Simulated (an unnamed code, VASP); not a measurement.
# One calculation of IrRh2, two programs

The input INCAR:

```
PREC = Accurate ; ENCUT = 520
EDIFF = 1E-6 ; ISMEAR = 0
SIGMA = 0.1 ; LREAL = F
LASPH = T ; NELM = 60
ALGO = Normal ; ISIF = 2
LWAVE = F ; LCHARG = F
GGA = PE ; NBANDS = 48
```

Contents of KPOINTS:

```
Automatic mesh
0
Gamma
  6 6 2
```

The input POSCAR:

```
IrRh2
1.0
    2.7314326000      0.0000000000      0.0000000000
   -1.3657163000      2.3654901000      0.0000000000
    0.0000000000      0.0000000000     13.2257067000
Ir Rh
2 4
Direct
    0.6666667000      0.3333333000      0.3327050000
    0.6666667000      0.3333333000      0.6672950000
    0.6666667000      0.3333333000      0.0000000000
    0.3333333000      0.6666667000      0.8331830000
    0.3333333000      0.6666667000      0.1668170000
    0.3333333000      0.6666667000      0.5000000000
```

Input for the unnamed code:

```yaml
crystal:
  lattice:
    - [2.7314326, 0.0, 0.0]
    - [-1.3657163, 2.3654901, 0.0]
    - [0.0, 0.0, 13.2257067]
  atoms:
    - { symbol: Ir, position: [0.6666667, 0.3333333, 0.332705] }
    - { symbol: Ir, position: [0.6666667, 0.3333333, 0.667295] }
    - { symbol: Rh, position: [0.6666667, 0.3333333, 0.0] }
    - { symbol: Rh, position: [0.3333333, 0.6666667, 0.833183] }
    - { symbol: Rh, position: [0.3333333, 0.6666667, 0.166817] }
    - { symbol: Rh, position: [0.3333333, 0.6666667, 0.5] }
basis:
  ecutwfc: 420
kpoints:
  mp_grid: { grid: [6, 6, 2] }
hamiltonian:
  xc: pbe
scf:
  occupations: { method: gaussian, width: 0.1 }
  lower_state_search: "off"
output:
  forces: true
  stress: true
  eigenvalues: true
```

Alike in both runs: task single point; functional PBE; k mesh 6 × 6 × 2; occupations gaussian, width 0.1 eV; no spin polarisation.

```csv
,VASP,unnamed code
version,VASP 6.6.1,unnamed code
potentials or method,"VASP PAW PBE potentials, release 64 (Ir, Rh_pv)","scalar-relativistic, plane waves, PAW"
plane-wave cutoff (eV),520,420
valence electrons in the cell,78,102
```

The unnamed code gave:

```
gap on the k mesh at the Fermi level (eV)                     : none
pressure (GPa)                                                : 0.4
traceless stress, the component that is largest in VASP (GPa) : -4.36
rms of the force components (eV/Å)                            : 0.020
```

Q: Estimate VASP's values.

A: gap on the k mesh at the Fermi level (eV): none; pressure (GPa): 0.6; traceless stress, the component that is largest in VASP (GPa): -4.34; rms of the force components (eV/Å): 0.014.

Atom by atom the forces differ by 0.007 eV/Å (rms over components). A gap of «none» marks a metal or a gap that the smearing closes. VASP's potentials hold 78 valence electrons a cell and the unnamed code's 102, so a difference there can come from the potentials and not from the codes.

The k mesh is coarse, so the values compare programs but aren't converged. Neither program's run includes spin-orbit coupling.

Cost of the runs:

- unnamed code: 2.5 s of wall time on 4 threads of an AMD EPYC 7R43 (Zen 3), started by `dft run input.yaml --threads 4 --pin off --max-ram 8192MiB --backend cpu --events-out ev --progress --plain --runs-dir out`.

Each run was timed once on a shared host, so it is rough. A run may also have computed things that aren't shown. The unnamed code was a development build.
